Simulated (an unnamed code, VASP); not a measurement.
Two plane-wave programs on RbCl

File INCAR:

```
  PREC = Accurate
  ENCUT = 500
  EDIFF = 1E-6
  ISMEAR = -1
  SIGMA = 0.05
  LREAL = False
  LASPH = True
  NELM = 120
  ALGO = Normal
  ISIF = 2
  LWAVE = False
  LCHARG = False
  GGA = CA
  NBANDS = 15
  GGA_COMPAT = False
```

The input KPOINTS:

```
Automatic mesh
0
Gamma
  7 7 7
```

File POSCAR:

```
RbCl
1.0
    0.0000000000      3.3170838881      3.3170838881
    3.3170838881      0.0000000000      3.3170838881
    3.3170838881      3.3170838881      0.0000000000
Rb Cl
1 1
Direct
    0.0000000000      0.0000000000      0.0000000000
    0.5000000000      0.5000000000      0.5000000000
```

Contents of input.yaml:

```yaml
crystal:
  lattice:
    - [0.0, 3.3170838881, 3.3170838881]
    - [3.3170838881, 0.0, 3.3170838881]
    - [3.3170838881, 3.3170838881, 0.0]
  atoms:
    - { symbol: Rb, position: [0.0, 0.0, 0.0] }
    - { symbol: Cl, position: [0.5, 0.5, 0.5] }
hamiltonian:
  xc: lda
  pseudopotentials: { kind: paw }
kpoints:
  mp_grid: { grid: [7, 7, 7] }
scf:
  occupations: { method: fermi_dirac, width: 0.05 }
output:
  forces: true
  stress: true
  eigenvalues: true
  write_density: true
  write_potential: true
  elf: true
  volumetric_format: npy
```

Alike in both runs: task single point; functional LDA; k mesh 7 × 7 × 7; occupations fermi-dirac, width 0.05 eV; no spin polarisation.

|  | VASP | unnamed code |
| --- | --- | --- |
| version | VASP 6.6.1 | unnamed code |
| potentials or method | VASP PAW LDA potentials, release 64 (Rb_sv, Cl) | unnamed-code PAW |
| plane-wave cutoff (eV) | 500 | 420 |
| valence electrons in the cell | 16 | 16 |

|  | VASP | unnamed code | unnamed code less VASP |
| --- | --- | --- | --- |
| gap on the k mesh at the Fermi level (eV) | 4.49 | 4.48 | -0.007 |
| least direct gap on the mesh (eV) | 4.49 | 4.48 | -0.007 |
| pressure (GPa) | -1.9 | -1.9 | -0.01 |

LDA's correlation is that of Perdew and Zunger in VASP and of Perdew and Wang (1992) in the unnamed code.

Noted on the unnamed code's run: odd divisions of the mesh miss points on the zone boundary, where band edges often lie, so the gap on the mesh can be too wide.

How long it took:

- unnamed code: 1.1 s of wall time on 1 thread of an Intel Xeon at 2.3 GHz, started by `dft run input.yaml --threads 1 --pin off --max-ram 3584MiB --backend cpu --events-out ev --progress --plain --runs-dir out`.

Each run was timed once on a shared host, so it is rough. A time includes anything else that the run computed. The unnamed code was a development build. These times show the scale of the cost.
